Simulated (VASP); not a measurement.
# Rh (P6_3/mmc) in VASP: further runs

The runs below take Rh through single point, with PBE.

Everything below comes from runs of VASP 6.6.1. Logs are shortened: lines on timing, memory, paths and dates and some standing lists are left out, and cuts for length are marked.

### Step 1. The cell of the first run

Symmetry: P6_3/mmc, No. 194, hexagonal system. Conventional cell: a = 2.834 Å, b = 2.834 Å, c = 4.315 Å, α = 90.00°, β = 90.00°, γ = 120.00°. Within 3.6 Å of Rh (site symmetry -6m2) lie 12 Rh at 2.71 to 2.83 Å.

This isn't the form of Rh at room conditions, which is fcc.

### Step 2. Single point, PBE

Input file INCAR:

```
PREC = Accurate
ENCUT = 520
EDIFF = 1E-6
ISMEAR = 0
SIGMA = 0.15
LREAL = False
LASPH = True
NELM = 100
ALGO = Fast
ISIF = 2
LWAVE = False
LCHARG = False
GGA = PE
NBANDS = 22
```

Input file KPOINTS:

```
Automatic mesh
0
Gamma
  18 18 10
```

Input file POSCAR:

```
Rh
1.0
    2.8339000000      0.0000000000      0.0000000000
   -1.4169500000      2.4542293918      0.0000000000
    0.0000000000      0.0000000000      4.3150000000
Rh
2
Direct
    0.6666666667      0.3333333333      0.7500000000
    0.3333333333      0.6666666667      0.2500000000
```

Potentials or basis: VASP PAW PBE potentials, release 64 (Rh_pv).

Started as:

```console
> cat potpaw_PBE.64/Rh_pv/POTCAR > POTCAR
> mpirun -np 1 vasp_std > vasp.out
```

OUTCAR:

```text
PREC = Accurate
   ENCUT = 520
   EDIFF = 1E-6
   ISMEAR = 0
   LREAL = False
   LASPH = True
   NELM = 100
   ISIF = 2
   GGA = PE

 ion  position               nearest neighbor table
   1  0.667  0.333  0.750-   2 2.71   2 2.71   2 2.71   2 2.71   2 2.71   2 2.71
   2  0.333  0.667  0.250-   1 2.71   1 2.71   1 2.71   1 2.71   1 2.71   1 2.71

  LATTYP: Found a hexagonal cell.
 ALAT       =     2.8339000000
 C/A-ratio  =     1.5226366491

  Lattice vectors:

 A1 = (   2.8339000000,   0.0000000000,   0.0000000000)
 A2 = (  -1.4169500000,   2.4542293918,   0.0000000000)
 A3 = (   0.0000000000,   0.0000000000,   4.3150000000)

Analysis of symmetry for initial positions (statically):
=====================================================================
 Subroutine PRICEL returns:
 Original cell was already a primitive cell.

 Routine SETGRP: Setting up the symmetry group for a
 hexagonal supercell.

 Subroutine GETGRP returns: Found 24 space group operations
 (whereof 12 operations were pure point group operations)
 out of a pool of 24 trial point group operations.

The static configuration has the point symmetry D_3d.
 The point group associated with its full space group is D_6h.

Analysis of symmetry for dynamics (positions and initial velocities):
=====================================================================
 Subroutine PRICEL returns:
 Original cell was already a primitive cell.

 Routine SETGRP: Setting up the symmetry group for a
 hexagonal supercell.

 Subroutine GETGRP returns: Found 24 space group operations
 (whereof 12 operations were pure point group operations)
 out of a pool of 24 trial point group operations.

The dynamic configuration has the point symmetry D_3d.
 The point group associated with its full space group is D_6h.

 Subroutine INISYM returns: Found 24 space group operations
 (whereof 12 operations are pure point group operations),
 and found     1 'primitive' translations

----------------------------------------------------------------------------------------

                                     Primitive cell

  volume of cell :      30.0110

  direct lattice vectors                    reciprocal lattice vectors
     2.833900000  0.000000000  0.000000000     0.352870602  0.203729937  0.000000000
    -1.416950000  2.454229392  0.000000000     0.000000000  0.407459875  0.000000000
     0.000000000  0.000000000  4.315000000     0.000000000  0.000000000  0.231749710

  length of vectors
     2.833900000  2.833900000  4.315000000     0.407459875  0.407459875  0.231749710

[... 79 lines left out ...]
   NELM   =    100;   NELMIN=  2; NELMDL= -5     # of ELM steps
   EDIFF  = 0.1E-05   stopping-criterion for ELM
   LREAL  =      F    real-space projection
   EDIFFG = 0.1E-04   stopping-criterion for IOM
   NSW    =      0    number of steps for IOM
   IBRION =     -1    ionic relax: 0-MD 1-quasi-New 2-CG
   NFREE  =      0    steps in history (QN), initial steepest desc. (CG)
   ISIF   =      2    stress and relaxation
   ISYM   =      2    0-nonsym 1-usesym 2-fastsym
   POTIM  = 0.5000    time-step for ionic-motion
   TEBEG  =    0.0;   TEEND  =   0.0 temperature during run
   PSTRESS=    0.0 pullay stress
   NELECT =      30.0000    total number of electrons
   NUPDOWN=      -1.0000    fix difference up-down
   EMIN   =  10.00;   EMAX   =-10.00  energy-range for DOS
   EFERMI =   0.00;   METHOD = LEGACY
   ISMEAR =     0;   SIGMA  =   0.15  broadening in eV -4-tet -1-fermi 0-gaus
   EFERMI_NEDOS =   21; number of points for ismear=-14 and -15
   IALGO  =     68    algorithm
   IMIX   =      4    mixing-type and parameters
     AMIX     =   0.40;   BMIX     =  1.00
     AMIX_MAG =   1.60;   BMIX_MAG =  1.00
  volume/ion in A,a.u.               =      15.01       101.26
  Fermi-wavevector in a.u.,A,eV,Ry     =   1.636899  3.093290 36.455951  2.679437
  Thomas-Fermi vector in A             =   2.728128
   LORBIT       =      0    0 simple, 1 ext, 2 COOP (PROOUT), +10 PAW based schemes
   GGA     = PE    functional components
   LHFCALC =     F    Hartree Fock is set to
   AEXX    =    0.0000 exact exchange contribution
   IVDW    =     0    specifies the selected vdW correction
   LEPSILON=     F    determine dielectric tensor
   LRPA    =     F    only Hartree local field effects (RPA)
 non-spin polarized calculation
 RMM-DIIS sequential band-by-band and
 Gauss-broadening in eV      SIGMA  =   0.15
  energy-cutoff  :      520.00
  volume of cell :       30.01
 maximum number of plane-waves:       828
 NGX is ok and might be reduce to    24

 number of electron      30.0000003 magnetization

 Free energy of the ion-electron system (eV)
  ---------------------------------------------------
  ext. energy  EPLUGINS =         0.00000000
  ---------------------------------------------------
  free energy    TOTEN  =       -14.34734786 eV

  energy without entropy =      -14.30175263  energy(sigma->0) =      -14.32455024

 E-fermi :  10.4702     XC(G=0): -13.4680

 val. band max:       10.4642861556   @ k =   0.3889   0.2222   0.0000
 cond. band min:      10.4719785671   @ k =   0.1111   0.1111   0.4000
 fundamental gap:      0.0076924115
 Fermi energy:        10.4702262973

 k-point     1 :       0.0000    0.0000    0.0000
  band No.  band energies     occupation
      1     -36.4896      2.00000
      2     -35.9390      2.00000
      3     -35.9390      2.00000
      4     -35.8535      2.00000
      5     -35.8275      2.00000
      6     -35.8275      2.00000
[... 589 lines left out ...]
     21      21.2182      0.00000
     22      24.8901      0.00000

 [... further k-points ...]

------------------------ aborting loop because EDIFF is reached ----------------------------------------

  FORCE on cell =-STRESS in cart. coord.  units (eV):
  Direction    XX          YY          ZZ          XY          YZ          ZX
  --------------------------------------------------------------------------------------
  -------------------------------------------------------------------------------------
  Total       -2.9371823     -2.9371823     -1.0287894      0.0000000      0.0000000     -0.0000000
  in kB     -156.8054010   -156.8054010    -54.9232983      0.0000000      0.0000000     -0.0000000
  external PRESSURE =    -122.8447001 kB  Pullay stress =       0.0000000 kB

 VOLUME and BASIS-vectors are now :
 -----------------------------------------------------------------------------
  energy-cutoff  :      520.00
  volume of cell :       30.01
      direct lattice vectors                 reciprocal lattice vectors
     2.833900000  0.000000000  0.000000000     0.352870602  0.203729937  0.000000000
    -1.416950000  2.454229392  0.000000000     0.000000000  0.407459875  0.000000000
     0.000000000  0.000000000  4.315000000     0.000000000  0.000000000  0.231749710

 POSITION                                       TOTAL-FORCE (eV/Angst)
 -----------------------------------------------------------------------------------
      1.41695      0.81808      3.23625         0.000000     -0.000000      0.000000
     -0.00000      1.63615      1.07875        -0.000000      0.000000      0.000000
 -----------------------------------------------------------------------------------
    total drift:                               -0.000000      0.000000     -0.000000

  FREE ENERGIE OF THE ION-ELECTRON SYSTEM (eV)
  ---------------------------------------------------
  free  energy   TOTEN  =       -14.3473478616 eV

  energy  without entropy=      -14.3017526271  energy(sigma->0) =      -14.32455024
```

stdout:

```text
POSCAR found type information on POSCAR Rh
 POSCAR found :  1 types and       2 ions
 scaLAPACK will be used
 LDA part: xc-table for (Slater+PW92), standard interpolation
 POSCAR, INCAR and KPOINTS ok, starting setup
 FFT: planning ... GRIDC
 FFT: planning ... GRID_SOFT
 FFT: planning ... GRID
 WAVECAR not read
 entering main loop
```

It took 46 s on 1 thread of Intel Xeon 6975P-C (Granite Rapids), shared host; peak memory 0.23 GiB.

What came out:

- Free energy: -14.3473 eV
- Pressure: -12.3 GPa
- Band gap on the k mesh: zero (bands 15 and 16 overlap by 1.91 eV)

Caveat: the stress differs along the axes, from -16 to -5 GPa.

### Step 3. Single point, PBE

This run uses another cell than the first one, of 14.96 Å³/atom.

Input file INCAR:

```
ALGO = Fast
EDIFF = 1E-6
ENCUT = 520
GGA = PE
ISIF = 2
ISMEAR = 0
LASPH = T
LCHARG = F
LREAL = F
LWAVE = F
NBANDS = 22
NELM = 80
PREC = Accurate
SIGMA = 0.15
```

Input file KPOINTS:

```
k-points
0
Gamma
  18 18 10
```

Input file POSCAR:

```
Rh
1.0
    2.8066000000      0.0000000000      0.0000000000
   -1.4033000000      2.4305868982      0.0000000000
    0.0000000000      0.0000000000      4.3851186776
Rh
2
Direct
    0.6666666667      0.3333333333      0.7500000000
    0.3333333333      0.6666666667      0.2500000000
```

Potentials or basis: VASP PAW PBE potentials, release 64 (Rh_pv).

Started as:

```console
> cat potpaw_PBE.64/Rh_pv/POTCAR > POTCAR
> mpirun -np 1 vasp_std > vasp.out
```

Wall time 50 s (1 thread of Intel Xeon 6975P-C (Granite Rapids), shared host); peak memory 0.23 GiB.

The run converged. Its results:

```yaml
Free_energy: -14.3804 eV
Pressure: -12.4 GPa
Band_gap_on_the_k_mesh: zero (bands 15 and 16 overlap by 2.04 eV)
```

Stress tensor (GPa, compression positive):
```
-14.28   0.00   0.00
  0.00 -14.28   0.00
  0.00   0.00  -8.68
```

Levels at points of the mesh, in eV from the Fermi level:
| k point | band 13 | band 14 | band 15 | band 16 | band 17 | band 18 |
| --- | --- | --- | --- | --- | --- | --- |
| (0.00, 0.00, 0.00) | -2.16 | -1.90 | -1.90 | 0.10 | 0.10 | 1.16 |
| (0.50, 0.00, 0.00) | -1.85 | 0.21 | 0.53 | 0.62 | 2.69 | 4.59 |
| (0.00, 0.00, 0.50) | -2.73 | -2.73 | -0.39 | -0.39 | -0.39 | -0.39 |
| (0.50, 0.00, 0.50) | -0.28 | -0.28 | 0.41 | 0.41 | 2.53 | 2.53 |

Caveat: the stress differs along the axes, from -14 to -9 GPa.
